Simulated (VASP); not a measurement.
# TaS2 in VASP: further runs, part 2 of 2

VASP 6.6.1. The steps go on from the part before.

## (3) Single point, PBE+D3(BJ)

This run uses another cell than the first one.

INCAR

```
PREC = Accurate
ENCUT = 400
EDIFF = 1E-6
ISMEAR = 0
SIGMA = 0.1
LREAL = False
LASPH = True
NELM = 120
ALGO = Normal
ISIF = 2
LWAVE = False
LCHARG = True
LDIPOL = True
IDIPOL = 3
DIPOL = 0.5 0.5 0.500
GGA = PE
IVDW = 12
LELF = True
LVHAR = True
LVACPOTAV = True
NBANDS = 18
GGA_COMPAT = False
NELMDL = -8
```

KPOINTS

```
regular mesh
0
Gamma
  15 15 1
```

POSCAR

```
TaS2
1.0
    3.1430000000      0.0000000000      0.0000000000
   -1.5715000000      2.7219178441      0.0000000000
    0.0000000000      0.0000000000     32.0000000000
Ta S
1 2
Direct
    0.0000000000      0.0000000000      0.5000000000
    0.3333333333      0.6666666667      0.5444375000
    0.6666666667      0.3333333333      0.4555625000
```

Potentials or basis: VASP PAW PBE potentials, release 64 (Ta_pv, S).

The run is started by

```sh
$ cat potpaw_PBE.64/Ta_pv/POTCAR potpaw_PBE.64/S/POTCAR > POTCAR
$ mpirun -np 1 vasp_std > vasp.out
```

OUTCAR:

```text
PREC = Accurate
   ENCUT = 400
   EDIFF = 1E-6
   ISMEAR = 0
   LREAL = False
   LASPH = True
   NELM = 120
   ISIF = 2
   GGA = PE
   IVDW = 12
   NELMDL = -8
 IVDW          = 12

 ion  position               nearest neighbor table
   1  0.000  0.000  0.500-   2 2.31   3 2.31   3 2.31   2 2.31   3 2.31   2 2.31
   2  0.333  0.667  0.544-   1 2.31   1 2.31   1 2.31
   3  0.667  0.333  0.456-   1 2.31   1 2.31   1 2.31

  LATTYP: Found a hexagonal cell.
 ALAT       =     3.1430000000
 C/A-ratio  =    10.1813553929

  Lattice vectors:

 A1 = (   3.1430000000,   0.0000000000,   0.0000000000)
 A2 = (  -1.5715000000,   2.7219178441,   0.0000000000)
 A3 = (   0.0000000000,   0.0000000000,  32.0000000000)

Analysis of symmetry for initial positions (statically):
=====================================================================
 Subroutine PRICEL returns:
 Original cell was already a primitive cell.

 Routine SETGRP: Setting up the symmetry group for a
 hexagonal supercell.

 Subroutine GETGRP returns: Found 12 space group operations
 (whereof 12 operations were pure point group operations)
 out of a pool of 24 trial point group operations.

The static configuration has the point symmetry D_3d.

Analysis of symmetry for dynamics (positions and initial velocities):
=====================================================================
 Subroutine PRICEL returns:
 Original cell was already a primitive cell.

 Routine SETGRP: Setting up the symmetry group for a
 hexagonal supercell.

 Subroutine GETGRP returns: Found 12 space group operations
 (whereof 12 operations were pure point group operations)
 out of a pool of 24 trial point group operations.

The dynamic configuration has the point symmetry D_3d.

 Subroutine INISYM returns: Found 12 space group operations
 (whereof 12 operations are pure point group operations),
 and found     1 'primitive' translations

[... 118 lines left out ...]
  Fermi-wavevector in a.u.,A,eV,Ry     =   0.717014  1.354960  6.994879  0.514109
  Thomas-Fermi vector in A             =   1.805584
   LORBIT       =      0    0 simple, 1 ext, 2 COOP (PROOUT), +10 PAW based schemes
   GGA     = PE    functional components
   LHFCALC =     F    Hartree Fock is set to
   AEXX    =    0.0000 exact exchange contribution
   IVDW    =    12    specifies the selected vdW correction
   LEPSILON=     F    determine dielectric tensor
   LRPA    =     F    only Hartree local field effects (RPA)
 non-spin polarized calculation
 Gauss-broadening in eV      SIGMA  =   0.10
  energy-cutoff  :      400.00
  volume of cell :      273.76
 maximum number of plane-waves:      5003
 NGX is ok and might be reduce to    24
   NGX = 11   NGY = 11   NGZ =105

 number of electron      22.9999995 magnetization

 dipolmoment           0.000000      0.000000     -0.000000 electrons x Angstroem

 Free energy of the ion-electron system (eV)
  ---------------------------------------------------
  ext. energy  EPLUGINS =         0.00000000
  ---------------------------------------------------
  free energy    TOTEN  =       -21.82559571 eV

  energy without entropy =      -21.81783893  energy(sigma->0) =      -21.82171732

 E-fermi :  -2.6707     XC(G=0):  -2.3728

 val. band max:       -2.7331702827   @ k =   0.3333   0.1333   0.0000
 cond. band min:      -2.6480930655   @ k =   0.1333   0.0000   0.0000
 fundamental gap:      0.0850772173
 Fermi energy:        -2.6707019209

 k-point     1 :       0.0000    0.0000    0.0000
  band No.  band energies     occupation
      1     -37.6363      2.00000
      2     -37.3939      2.00000
      3     -37.3939      2.00000
      4     -18.6402      2.00000
      5     -16.4165      2.00000
      6      -9.9196      2.00000
[... 481 lines left out ...]
      5     -15.6154      2.00000
      6      -9.9579      2.00000
[... 10 lines left out ...]
     17       4.5360      0.00000
     18       5.3054      0.00000

 [... further k-points ...]

------------------------ aborting loop because EDIFF is reached ----------------------------------------

 Edisp (eV)   -0.99875

 E8    (eV) :    -0.4565

  FORCE on cell =-STRESS in cart. coord.  units (eV):
  Direction    XX          YY          ZZ          XY          YZ          ZX
  --------------------------------------------------------------------------------------
  -------------------------------------------------------------------------------------
  Total      12.02018    12.02018    12.64225     0.00000     0.00000     0.00000
  in kB      70.34806    70.34806    73.98876     0.00000     0.00000     0.00000
  external pressure =       71.56 kB  Pullay stress =        0.00 kB

 VOLUME and BASIS-vectors are now :
 -----------------------------------------------------------------------------
  energy-cutoff  :      400.00
  volume of cell :      273.76
      direct lattice vectors                 reciprocal lattice vectors
     3.143000000  0.000000000  0.000000000     0.318167356  0.183694009  0.000000000
    -1.571500000  2.721917844  0.000000000     0.000000000  0.367388017  0.000000000
     0.000000000  0.000000000 32.000000000     0.000000000  0.000000000  0.031250000

 POSITION                                       TOTAL-FORCE (eV/Angst)
 -----------------------------------------------------------------------------------
      0.00000      0.00000     16.00000        -0.000000      0.000000      0.000000
     -0.00000      1.81461     17.42200        -0.000000     -0.000000      4.456257
      1.57150      0.90731     14.57800         0.000000      0.000000     -4.456257
 -----------------------------------------------------------------------------------
    total drift:                                0.000000     -0.000000      0.000000

  FREE ENERGIE OF THE ION-ELECTRON SYSTEM (eV)
  ---------------------------------------------------
  free  energy   TOTEN  =       -22.8243418423 eV

  energy  without entropy=      -22.8165850628  energy(sigma->0) =      -22.82046345

 vacuum level on the upper side and lower side of the slab         2.159         2.159
```

OSZICAR:

```text
N       E                     dE             d eps       ncg     rms          rms(c)
DAV:   1     0.136184727145E+03    0.13618E+03   -0.92030E+03  1228   0.748E+02
DAV:   2    -0.877748271819E+01   -0.14496E+03   -0.14007E+03  1290   0.180E+02
DAV:   3    -0.229204695979E+02   -0.14143E+02   -0.14005E+02  1388   0.592E+01
[... 17 lines left out ...]
DAV:  21    -0.218255698481E+02   -0.25745E-04   -0.62754E-07  1102   0.257E-03    0.201E-03
DAV:  22    -0.218255893135E+02   -0.19465E-04   -0.85731E-07  1002   0.246E-03    0.674E-04
DAV:  23    -0.218255930084E+02   -0.36949E-05   -0.94253E-08  1162   0.830E-04    0.237E-04
DAV:  24    -0.218255949334E+02   -0.19250E-05   -0.45056E-08  1004   0.650E-04    0.168E-04
DAV:  25    -0.218255957126E+02   -0.77922E-06   -0.18604E-08  1022   0.396E-04
   1 F= -.22824342E+02 E0= -.22820463E+02  d E =-.775678E-02
```

Run time: 3.9 min. Hardware: 1 thread of Intel Xeon 8481C, shared host; peak memory 0.37 GiB.

Results:

- Free energy: -22.8243 eV
- Largest force: 4.456 eV/Å
- Band gap on the k mesh: zero (an odd number of electrons rules out a gap without spin polarisation)
- Dispersion energy per atom: -0.333 eV

Forces in eV/Å, atoms in the order of the input:
```
Ta   0.000  0.000  0.000
S    0.000  0.000  4.456
S    0.000  0.000 -4.456
```

Caveat: spin-orbit coupling is left out, which moves the levels of the heavy elements; an odd number of electrons without spin polarisation forces a metal; a magnetic or distorted state may lie lower.

## (4) Single point, PBE+D3(BJ)

This run uses another cell than the first one.

INCAR, as its differences from that of step 3:

```diff
@@ -11,3 +11,3 @@
 LWAVE = False
-LCHARG = True
+LCHARG = False
 LDIPOL = True
@@ -17,5 +17,2 @@
 IVDW = 12
-LELF = True
-LVHAR = True
-LVACPOTAV = True
 NBANDS = 18
```

KPOINTS

```
Automatic mesh
0
Gamma
  15 15 1
```

POSCAR

```
TaS2
1.0
    3.2100000000      0.0000000000      0.0000000000
   -1.6050000000      2.7799415462      0.0000000000
    0.0000000000      0.0000000000     32.0000000000
Ta S
1 2
Direct
    0.0000000000      0.0000000000      0.5000000000
    0.3333333333      0.6666666667      0.5456875000
    0.6666666667      0.3333333333      0.4543125000
```

The run is started by

```sh
$ cat potpaw_PBE.64/Ta_pv/POTCAR potpaw_PBE.64/S/POTCAR > POTCAR
$ mpirun -np 1 vasp_std > vasp.out
```

Wall time 3.8 min (1 thread of Intel Xeon 8481C, shared host); peak memory 0.38 GiB.

The run converged. Its results:

* Free energy: -23.5146 eV
* Largest force: 2.689 eV/Å
* Band gap on the k mesh: zero (an odd number of electrons rules out a gap without spin polarisation)
* Dispersion energy per atom: -0.316 eV

Forces in eV/Å, atoms in the order of the input:
```
Ta   0.000  0.000  0.000
S    0.000  0.000  2.689
S    0.000  0.000 -2.689
```

Levels at points of the mesh, in eV from the Fermi level:
```
           k point  band 8  band 9  band 10  band 11  band 12  band 13  band 14  band 15
(0.00, 0.00, 0.00)   -4.30   -2.86    -0.53    -0.53     0.10     0.10     0.41     4.45
```

Caveat: spin-orbit coupling is left out, which moves the levels of the heavy elements; an odd number of electrons without spin polarisation forces a metal; a magnetic or distorted state may lie lower.

## (5) Single point, PBE+D3(BJ)

INCAR

```
SYSTEM = TaS2
ALGO = Normal ; DIPOL = 0.5 0.5 0.500
EDIFF = 1E-6 ; ENCUT = 400
GGA = PE ; GGA_COMPAT = .FALSE.
IDIPOL = 3 ; ISIF = 2
ISMEAR = 0 ; IVDW = 12
LASPH = .TRUE. ; LCHARG = .FALSE.
LDIPOL = .TRUE. ; LREAL = .FALSE.
LWAVE = .FALSE. ; NBANDS = 18
NELM = 120 ; NELMDL = -8
PREC = Accurate ; SIGMA = 0.1
```

KPOINTS

```
k-points
0
G
  15 15 1
  0 0 0
```

POSCAR

```
TaS2
1.0
    3.2770000000      0.0000000000      0.0000000000
   -1.6385000000      2.8379652482      0.0000000000
    0.0000000000      0.0000000000     32.0000000000
Ta S
1 2
Direct
    0.0000000000      0.0000000000      0.5000000000
    0.3333333333      0.6666666667      0.5456875000
    0.6666666667      0.3333333333      0.4543125000
```

The run is started by

```sh
$ cat potpaw_PBE.64/Ta_pv/POTCAR potpaw_PBE.64/S/POTCAR > POTCAR
$ mpirun -np 1 vasp_std > vasp.out
```

Wall time 3 min (1 thread of Intel Xeon 8481C, shared host); peak memory 0.38 GiB.

It converged, with:

* Free energy: -23.7597 eV
* Largest force: 1.994 eV/Å
* Band gap on the k mesh: zero (an odd number of electrons rules out a gap without spin polarisation)
* Dispersion energy per atom: -0.303 eV

Forces in eV/Å, atoms in the order of the input:
```
Ta   0.000  0.000  0.000
S    0.000  0.000  1.994
S    0.000  0.000 -1.994
```

Levels at points of the mesh, in eV from the Fermi level:
```tsv
k point	band 9	band 10	band 11	band 12	band 13	band 14
(0.00, 0.00, 0.00)	-2.75	-0.71	-0.71	0.03	0.03	0.51
```

Caveat: spin-orbit coupling is left out, which moves the levels of the heavy elements; an odd number of electrons without spin polarisation forces a metal; a magnetic or distorted state may lie lower.

## (6) The runs side by side

```csv
cell,gap on the mesh (eV),largest force (eV/Å)
"a = 3.277, b = 3.277, c = 32.000 Å, angles 90.0, 90.0, 120.0°, 3 atoms, atomic positions A",none,2.81
"a = 3.143, b = 3.143, c = 32.000 Å, angles 90.0, 90.0, 120.0°, 3 atoms, atomic positions A",none,4.46
"a = 3.210, b = 3.210, c = 32.000 Å, angles 90.0, 90.0, 120.0°, 3 atoms, atomic positions B",none,2.69
"a = 3.277, b = 3.277, c = 32.000 Å, angles 90.0, 90.0, 120.0°, 3 atoms, atomic positions B",none,1.99
```

Alike in all rows: task single point; level PBE+D3(BJ); potentials or basis VASP PAW PBE potentials, release 64 (Ta_pv, S); no spin polarisation; k mesh 15 × 15 × 1; cutoff (eV) 400; smearing gaussian 0.1 eV.

Caveats: spin-orbit coupling is left out, which moves the levels of the heavy elements; an odd number of electrons without spin polarisation forces a metal; a magnetic or distorted state may lie lower.

Absolute energies hang on the potentials; compare differences alone.

The gap in the log of VASP goes by the Fermi energy; the results here count the filled bands.